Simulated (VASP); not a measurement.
A run of VASP 6.6.1 is set up as follows.

INCAR

```
SYSTEM = WSeS
PREC = Accurate ; ENCUT = 400
EDIFF = 1E-6 ; ISMEAR = 0
SIGMA = 0.04 ; LREAL = .FALSE.
LASPH = .TRUE. ; NELM = 120
ALGO = Normal ; ISIF = 2
LWAVE = .FALSE. ; LCHARG = .FALSE.
LDIPOL = .TRUE. ; IDIPOL = 3
DIPOL = 0.5 0.5 0.628 ; GGA = PS
NBANDS = 20 ; GGA_COMPAT = .FALSE.
NELMDL = -8
```

File KPOINTS:

```
Automatic mesh
0
G
  12 12 1
  0 0 0
```

Contents of POSCAR:

```
WSeS
1.0
    3.2015142429      0.0000000000      0.0000000000
   -1.6007571215      2.7725926649      0.0000000000
    0.0000000000      0.0000000000     24.5400000000
S W Se
1 1 1
Direct
    0.0000000000      0.0000000000      0.5628514794
    0.3333333333      0.6666666667      0.6256279385
    0.0000000000      0.0000000000      0.6952874581
```

Potentials or basis: VASP PAW PBE potentials, release 64 (S, W_sv, Se).

Launch:

```sh
$ cat potpaw_PBE.64/S/POTCAR potpaw_PBE.64/W_sv/POTCAR potpaw_PBE.64/Se/POTCAR > POTCAR
$ mpirun -np 1 vasp_std > vasp.out
```

Q: What does it give for the band gap on the k mesh?

A: 1.81 eV (least direct gap 1.86 eV).

Q: What does it give for the largest force?

A: 0.104 eV/Å.

Forces on the atoms (eV/Å):
```
S    0.000  0.000  0.068
W    0.000  0.000 -0.104
Se   0.000  0.000  0.036
```

Caveat: the PAW data sets were made with another functional, which shifts forces and pressure a little; spin-orbit coupling is left out, which moves the levels of the heavy elements.

The PBEsol single point behind this (3 atoms in its input) took 96 s on one MPI rank of Intel Xeon 8481C. The host was shared with other jobs, which can slow a run.
